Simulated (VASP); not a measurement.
# Cr (Cmcm) in VASP: further runs

Aim: see how the results for Cr move with the level of theory and the settings. Levels: PBEsol, PBE, RPBE. Tasks: single point.

All numbers are computed with VASP 6.6.1; they aren't measurements. Logs are shortened: lines on timing, memory, paths and dates and some standing lists are left out, and cuts for length are marked.

**1. The cell of the first run**

Symmetry: Cmcm, No. 63, orthorhombic system. Conventional cell: a = 2.386 Å, b = 5.131 Å, c = 4.064 Å, α = 90.00°, β = 90.00°, γ = 90.00°. Cr (site symmetry m2m) has 12 Cr at 2.39 to 2.83 Å within 3.2 Å.

**2. Single point, PBEsol, collinear spin, ferromagnetic start**

File INCAR:

```
PREC     = Accurate       # precision mode
ENCUT    = 500            # plane-wave cutoff, eV
EDIFF    = 1E-6           # SCF threshold, eV
ISMEAR   = -1             # smearing method
SIGMA    = 0.05           # smearing width, eV
LREAL    = False          # projectors in reciprocal space
LASPH    = True           # aspherical terms in the spheres
NELM     = 200            # most SCF steps
ALGO     = Normal         # electronic algorithm
ISIF     = 2              # what is computed and relaxed
LWAVE    = False          # write WAVECAR
LCHARG   = True           # write CHGCAR
ISPIN    = 2              # spin polarisation
MAGMOM   = 3 3            # initial moments
LORBIT   = 11             # projections on sites
LMAXMIX  = 4              # l up to which the mixer works
GGA      = PS             # functional
LELF     = True           # ELF
LVHAR    = True         
NBANDS   = 23             # bands
GGA_COMPAT= False
```

File KPOINTS:

```
regular mesh
0
Gamma
  13 13 7
```

File POSCAR:

```
Cr
1.0
    1.1929325252     -2.5657061248      0.0000000000
    1.1929325252      2.5657061248      0.0000000000
    0.0000000000      0.0000000000      4.0643107400
Cr
2
Direct
    0.8705325800      0.1294674200      0.7500000000
    0.1294674200      0.8705325800      0.2500000000
```

Potentials or basis: VASP PAW PBE potentials, release 64 (Cr_pv).

Run with:

```bash
$ cat potpaw_PBE.64/Cr_pv/POTCAR > POTCAR
$ mpirun -np 1 vasp_std > vasp.out
```

OUTCAR:

```text
PREC = Accurate
   ENCUT = 500
   EDIFF = 1E-6
   ISMEAR = -1
   LREAL = False
   LASPH = True
   NELM = 200
   ISIF = 2
   ISPIN = 2
   LORBIT = 11
   GGA = PS

 ion  position               nearest neighbor table
   1  0.871  0.129  0.750-   2 2.43   2 2.43   2 2.66   2 2.66   2 2.66   2 2.66
   2  0.129  0.871  0.250-   1 2.43   1 2.43   1 2.66   1 2.66   1 2.66   1 2.66

  LATTYP: Found a base centered orthorhombic cell.
 ALAT       =     2.3858650504
 B/A-ratio  =     2.1507554456
 C/A-ratio  =     1.7034956522

  Lattice vectors:

 A1 = (   1.1929325252,  -2.5657061248,   0.0000000000)
 A2 = (   1.1929325252,   2.5657061248,   0.0000000000)
 A3 = (   0.0000000000,   0.0000000000,   4.0643107400)

Analysis of symmetry for initial positions (statically):
=====================================================================
 Subroutine PRICEL returns:
 Original cell was already a primitive cell.

 Routine SETGRP: Setting up the symmetry group for a
 base centered orthorhombic supercell.

 Subroutine GETGRP returns: Found  8 space group operations
 (whereof  4 operations were pure point group operations)
 out of a pool of  8 trial point group operations.

The static configuration has the point symmetry C_2h.
 The point group associated with its full space group is D_2h.

Analysis of symmetry for dynamics (positions and initial velocities):
=====================================================================
 Subroutine PRICEL returns:
 Original cell was already a primitive cell.

 Routine SETGRP: Setting up the symmetry group for a
 base centered orthorhombic supercell.

 Subroutine GETGRP returns: Found  8 space group operations
 (whereof  4 operations were pure point group operations)
 out of a pool of  8 trial point group operations.

The dynamic configuration has the point symmetry C_2h.
 The point group associated with its full space group is D_2h.

Analysis of structural, dynamic, and magnetic symmetry:
=====================================================================
 Subroutine PRICEL returns:
 Original cell was already a primitive cell.

 Routine SETGRP: Setting up the symmetry group for a
 base centered orthorhombic supercell.

 Subroutine GETGRP returns: Found  8 space group operations
 (whereof  4 operations were pure point group operations)
 out of a pool of  8 trial point group operations.

The overall configuration has the point symmetry C_2h.
 The point group associated with its full space group is D_2h.

 Subroutine INISYM returns: Found  8 space group operations
 (whereof  4 operations are pure point group operations),
 and found     1 'primitive' translations

----------------------------------------------------------------------------------------

                                     Primitive cell

  volume of cell :      24.8794

  direct lattice vectors                    reciprocal lattice vectors
     1.192932525 -2.565706125  0.000000000     0.419135189 -0.194878125  0.000000000
     1.192932525  2.565706125  0.000000000     0.419135189  0.194878125  0.000000000
     0.000000000  0.000000000  4.064310740     0.000000000  0.000000000  0.246044179

  length of vectors
     2.829476264  2.829476264  4.064310740     0.462224827  0.462224827  0.246044179

  position of ions in fractional coordinates (direct lattice)
     0.870532580  0.129467420  0.750000000
     0.129467420  0.870532580  0.250000000

  ion indices of the primitive-cell ions
   primitive index   ion index
                 1           1
                 2           2

----------------------------------------------------------------------------------------

 KPOINTS: regular mesh

Automatic generation of k-mesh.
 Grid dimensions read from file:
 generate k-points for:   13   13    7

 Generating k-lattice:

  Cartesian coordinates                     Fractional coordinates (reciprocal lattice)
     0.032241168 -0.014990625  0.000000000     0.076923077  0.000000000  0.000000000
     0.032241168  0.014990625  0.000000000     0.000000000  0.076923077  0.000000000
     0.000000000  0.000000000  0.035149168     0.000000000  0.000000000  0.142857143

  Length of vectors
     0.035555756  0.035555756  0.035149168

  Shift w.r.t. Gamma in fractional coordinates (k-lattice)
     0.000000000  0.000000000  0.000000000

 Subroutine IBZKPT returns following result:
 ===========================================

 Found    196 irreducible k-points:

 Following reciprocal coordinates:
            Coordinates               Weight
  0.000000  0.000000  0.000000      1.000000
  0.076923  0.000000  0.000000      4.000000
  0.153846 -0.000000  0.000000      4.000000
  0.230769 -0.000000  0.000000      4.000000
  0.307692 -0.000000  0.000000      4.000000
  0.384615  0.000000  0.000000      4.000000
[... 16 lines left out ...]
  0.384615  0.153846  0.000000      4.000000
  0.461538  0.153846  0.000000      4.000000
 [... further k-points ...]
   k-points           NKPTS =    196   k-points in BZ     NKDIM =    196   number of bands    NBANDS=     23
   number of dos      NEDOS =    301   number of ions     NIONS =      2
   total plane-waves  NPLWV =  17280
   dimension x,y,z NGX =    24 NGY =   24 NGZ =   30
   dimension x,y,z NGXF=    48 NGYF=   48 NGZF=   60
   ions per type =               2
   NGX,Y,Z   is equivalent  to a cutoff of  14.10, 14.10, 12.27 a.u.
   NGXF,Y,Z  is equivalent  to a cutoff of  28.20, 28.20, 24.54 a.u.
 SYSTEM =  unknown system
   PREC   = accura    normal or accurate (medium, high low for compatibility)
   ISTART =      0    job   : 0-new  1-cont  2-samecut
   ICHARG =      2    charge: 1-file 2-atom 10-const
   ISPIN  =      2    spin polarized calculation?
   LNONCOLLINEAR =      F non collinear calculations
   LSORBIT =      F    spin-orbit coupling
   LASPH  =      T    aspherical Exc in radial PAW
   ENCUT  =  500.0 eV  36.75 Ry    6.06 a.u.   5.16  5.16  7.41*2*pi/ulx,y,z
   NELM   =    200;   NELMIN=  2; NELMDL= -5     # of ELM steps
   EDIFF  = 0.1E-05   stopping-criterion for ELM
   LREAL  =      F    real-space projection
   EDIFFG = 0.1E-04   stopping-criterion for IOM
   NSW    =      0    number of steps for IOM
   IBRION =     -1    ionic relax: 0-MD 1-quasi-New 2-CG
   NFREE  =      0    steps in history (QN), initial steepest desc. (CG)
   ISIF   =      2    stress and relaxation
   ISYM   =      2    0-nonsym 1-usesym 2-fastsym
   POTIM  = 0.5000    time-step for ionic-motion
   TEBEG  =    0.0;   TEEND  =   0.0 temperature during run
   PSTRESS=    0.0 pullay stress
   NELECT =      24.0000    total number of electrons
   NUPDOWN=      -1.0000    fix difference up-down
   EMIN   =  10.00;   EMAX   =-10.00  energy-range for DOS
   EFERMI =   0.00;   METHOD = LEGACY
   ISMEAR =    -1;   SIGMA  =   0.05  broadening in eV -4-tet -1-fermi 0-gaus
   EFERMI_NEDOS =   21; number of points for ismear=-14 and -15
   IALGO  =     38    algorithm
   IMIX   =      4    mixing-type and parameters
     AMIX     =   0.40;   BMIX     =  1.00
     AMIX_MAG =   1.60;   BMIX_MAG =  1.00
  volume/ion in A,a.u.               =      12.44        83.95
  Fermi-wavevector in a.u.,A,eV,Ry     =   1.617578  3.056780 35.600460  2.616560
  Thomas-Fermi vector in A             =   2.711981
   LORBIT       =     11    0 simple, 1 ext, 2 COOP (PROOUT), +10 PAW based schemes
   GGA     = PS    functional components
   LHFCALC =     F    Hartree Fock is set to
   AEXX    =    0.0000 exact exchange contribution
   IVDW    =     0    specifies the selected vdW correction
   LEPSILON=     F    determine dielectric tensor
   LRPA    =     F    only Hartree local field effects (RPA)
 spin polarized calculation
  energy-cutoff  :      500.00
  volume of cell :       24.88
 maximum number of plane-waves:       662
 NGX is ok and might be reduce to    24

 number of electron      23.9999993 magnetization       0.5656645

 number of electron      23.9999993 magnetization      -0.0004479

 Free energy of the ion-electron system (eV)
  ---------------------------------------------------
  ext. energy  EPLUGINS =         0.00000000
  ---------------------------------------------------
  free energy    TOTEN  =       -19.65541836 eV

  energy without entropy =      -19.63140006  energy(sigma->0) =      -19.64340921

 E-fermi :   9.7808     XC(G=0): -13.3748

 val. band max:        9.7724863711   @ k =   0.0769   0.0000   0.2857
 cond. band min:       9.7813559331   @ k =  -0.3846   0.0769   0.2857
 fundamental gap:      0.0088695619
 Fermi energy:         9.7808268661

 spin component 1

 k-point     1 :       0.0000    0.0000    0.0000
  band No.  band energies     occupation
      1     -33.4771      1.00000
      2     -33.0835      1.00000
      3     -32.8426      1.00000
      4     -32.6765      1.00000
      5     -32.6658      1.00000
      6     -32.6563      1.00000
[... 15 lines left out ...]
     22      24.4139      0.00000
     23      29.8902      0.00000

 k-point     2 :       0.0769    0.0000    0.0000
  band No.  band energies     occupation
      1     -33.4624      1.00000
      2     -33.0842      1.00000
      3     -32.8493      1.00000
      4     -32.7274      1.00000
      5     -32.7120      1.00000
      6     -32.6583      1.00000
[... 15 lines left out ...]
     22      24.5331      0.00000
     23      29.9358      0.00000
[... 544 lines left out ...]
     22      21.5070      0.00000
     23      21.6572      0.00000

 k-point    24 :       0.4615    0.1538    0.0000
  band No.  band energies     occupation
      1     -33.4973      1.00000
      2     -33.3634      1.00000
      3     -33.1678      1.00000
      4     -33.1107      1.00000
      5     -32.9473      1.00000
      6     -32.7607      1.00000
[... 15 lines left out ...]
     22      21.0740      0.00000
     23      21.5720      0.00000

 [... further k-points ...]

 spin component 2

 k-point     1 :       0.0000    0.0000    0.0000
  band No.  band energies     occupation
      1     -33.4773      1.00000
      2     -33.0838      1.00000
      3     -32.8429      1.00000
      4     -32.6767      1.00000
      5     -32.6660      1.00000
      6     -32.6566      1.00000
[... 15 lines left out ...]
     22      24.4138      0.00000
     23      29.8902      0.00000

 k-point     2 :       0.0769    0.0000    0.0000
  band No.  band energies     occupation
      1     -33.4626      1.00000
      2     -33.0845      1.00000
      3     -32.8496      1.00000
      4     -32.7276      1.00000
      5     -32.7122      1.00000
      6     -32.6586      1.00000
[... 15 lines left out ...]
     22      24.5331      0.00000
     23      29.9358      0.00000
[... 544 lines left out ...]
     22      21.5069      0.00000
     23      21.6570      0.00000

 k-point    24 :       0.4615    0.1538    0.0000
  band No.  band energies     occupation
      1     -33.4975      1.00000
      2     -33.3637      1.00000
      3     -33.1681      1.00000
      4     -33.1110      1.00000
      5     -32.9476      1.00000
      6     -32.7609      1.00000
[... 15 lines left out ...]
     22      21.0739      0.00000
     23      21.5718      0.00000

 [... further k-points ...]

------------------------ aborting loop because EDIFF is reached ----------------------------------------

  FORCE on cell =-STRESS in cart. coord.  units (eV):
  Direction    XX          YY          ZZ          XY          YZ          ZX
  --------------------------------------------------------------------------------------
  -------------------------------------------------------------------------------------
  Total       -3.6680669     -3.4111809     -1.6449101      0.0000000     -0.0000000      0.0000000
  in kB     -236.2153607   -219.6724744   -105.9285551      0.0000000     -0.0000000      0.0000000
  external PRESSURE =    -187.2721300 kB  Pullay stress =       0.0000000 kB

 VOLUME and BASIS-vectors are now :
 -----------------------------------------------------------------------------
  energy-cutoff  :      500.00
  volume of cell :       24.88
      direct lattice vectors                 reciprocal lattice vectors
     1.192932525 -2.565706125  0.000000000     0.419135189 -0.194878125  0.000000000
     1.192932525  2.565706125  0.000000000     0.419135189  0.194878125  0.000000000
     0.000000000  0.000000000  4.064310740     0.000000000  0.000000000  0.246044179

 POSITION                                       TOTAL-FORCE (eV/Angst)
 -----------------------------------------------------------------------------------
      1.19293     -1.90136      3.04823         0.000000      0.078924      0.000000
      1.19293      1.90136      1.01608         0.000000     -0.078924     -0.000000
 -----------------------------------------------------------------------------------
    total drift:                                0.000000     -0.000000      0.000000

  FREE ENERGIE OF THE ION-ELECTRON SYSTEM (eV)
  ---------------------------------------------------
  free  energy   TOTEN  =       -19.6554183619 eV

  energy  without entropy=      -19.6314000560  energy(sigma->0) =      -19.64340921

 total charge

# of ion       s       p       d       tot
------------------------------------------
    1        0.410   6.349   4.189  10.948
    2        0.410   6.349   4.189  10.948
--------------------------------------------------
tot          0.821  12.698   8.378  21.897

 magnetization (x)

# of ion       s       p       d       tot
------------------------------------------
    1       -0.000  -0.000  -0.000  -0.000
    2       -0.000  -0.000  -0.000  -0.000
--------------------------------------------------
tot         -0.000  -0.000  -0.000  -0.000
```

Run time: 4.3 min. Hardware: 1 thread of Oxide Virtual Turin-like, shared host; peak memory 0.24 GiB.

What came out:

```yaml
Free_energy: -19.6554 eV
Pressure: -18.7 GPa
Largest_force: 0.079 eV/Å
Band_gap_on_the_k_mesh: zero (filled and empty bands overlap)
Net_moment: 0.00 μB per cell
Valence_electrons_inside_the_program's_atomic_spheres: Cr 10.95
```

Forces in eV/Å, atoms in the order of the input:
```
Cr   0.000  0.079  0.000
Cr   0.000 -0.079  0.000
```

Caveat: the stress differs along the axes, from -24 to -11 GPa; an empty level that is flat over the whole mesh can mark a ghost state of the potentials, or a narrow d or f band; the moments typed at the start vanished in this run; the PAW data sets were made with another functional, which shifts forces and pressure a little.

**3. Single point, PBE, collinear spin, ferromagnetic start**

This run uses another cell than the first one, of 11.50 Å³/atom.

File INCAR:

```
SYSTEM = Cr
PREC = Accurate
ENCUT = 520
EDIFF = 1E-6
ISMEAR = 0
SIGMA = 0.05
LREAL = .False.
LASPH = .True.
NELM = 150
ALGO = Normal
ISIF = 2
LWAVE = .False.
LCHARG = .False.
ISPIN = 2
MAGMOM = 3 3
LORBIT = 11
LMAXMIX = 4
GGA = PE
NBANDS = 23
```

File KPOINTS:

```
Automatic mesh
0
Gamma
  13 13 7
  0 0 0
```

File POSCAR:

```
Cr
1.0
    1.1470505050     -2.4670251200      0.0000000000
    1.1470505050      2.4670251200      0.0000000000
    0.0000000000      0.0000000000      4.0643107400
Cr
2
Direct
    0.8705325800      0.1294674200      0.7500000000
    0.1294674200      0.8705325800      0.2500000000
```

Potentials or basis: VASP PAW PBE potentials, release 64 (Cr_pv).

Run with:

```bash
$ cat potpaw_PBE.64/Cr_pv/POTCAR > POTCAR
$ mpirun -np 1 vasp_std > vasp.out
```

Wall time 4.1 min (1 thread of Oxide Virtual Turin-like, shared host); peak memory 0.21 GiB.

Results (log left out):

- Free energy: -18.3664 eV
- Pressure: 7.1 GPa
- Largest force: 0.191 eV/Å
- Band gap on the k mesh: zero (filled and empty bands overlap)
- Net moment: 0.00 μB per cell
- Valence electrons inside the program's atomic spheres: Cr 11.11

Forces on the atoms (eV/Å):
```
Cr   0.000  0.191  0.000
Cr   0.000 -0.191  0.000
```

Stress tensor (GPa, compression positive):
```
7.42 0.00 0.00
0.00 4.10 0.00
0.00 0.00 9.79
```

Levels at points of the mesh, in eV from the Fermi level:
Spin up:
```tsv
k point	band 9	band 10	band 11	band 12	band 13	band 14	band 15	band 16
(0.00, 0.00, 0.00)	-2.16	-1.94	-0.87	0.18	1.01	1.02	1.06	1.71
```
Spin down:
```
           k point  band 9  band 10  band 11  band 12  band 13  band 14  band 15  band 16
(0.00, 0.00, 0.00)   -2.16    -1.94    -0.87     0.18     1.01     1.02     1.06     1.71
```

Caveat: the stress differs along the axes, from 4 to 10 GPa; an empty level that is flat over the whole mesh can mark a ghost state of the potentials, or a narrow d or f band; the moments typed at the start vanished in this run.

(Part 1 of 2 ends here.)
